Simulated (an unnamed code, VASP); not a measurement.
# TiAl3: VASP beside the unnamed code

```xyz
4
Lattice="3.9483 0.0000 0.0000 0.0000 3.9483 0.0000 0.0000 0.0000 3.9483" Properties=species:S:1:pos:R:3 pbc="T T T"
Ti   -0.2400    0.0000    0.0000
Al    1.9742    1.9742    0.0000
Al    1.9742    0.0000    1.9742
Al    0.0000    1.9742    1.9742
```

Alike in both runs: task single point; functional PBEsol; k mesh 12 × 12 × 12; occupations gaussian, width 0.15 eV; no spin polarisation.

|  | VASP | unnamed code |
| --- | --- | --- |
| version | VASP 6.6.1 | unnamed code |
| potentials or method | VASP PAW PBE potentials, release 64 (Ti_sv, Al) | scalar-relativistic, plane waves, PAW |
| plane-wave cutoff (eV) | 520 | 420 |
| valence electrons in the cell | 21 | 21 |

The unnamed code gave:

- gap on the k mesh at the Fermi level (eV): none
- pressure (GPa): 1.9
- traceless stress, the component that is largest in VASP (GPa): 0.47
- rms of the force components (eV/Å): 0.765

Q: Estimate VASP's values.

A: gap on the k mesh at the Fermi level (eV): none; pressure (GPa): 2.0; traceless stress, the component that is largest in VASP (GPa): 0.46; rms of the force components (eV/Å): 0.769.

VASP's potentials were made for PBE, not for PBEsol. Atom by atom the forces differ by 0.003 eV/Å (rms over components). A gap of «none» marks a metal or a gap that the smearing closes.

Run times:

- unnamed code: 8 s of wall time on 1 thread of an Intel Xeon 6975P-C (Granite Rapids), started by `dft run input.yaml --threads 1 --pin off --max-ram 2560MiB --backend cpu --events-out ev --progress --plain --runs-dir out`.

Each run was timed once on a shared host, so it is rough. A time includes anything else that the run computed. The unnamed code was a development build.
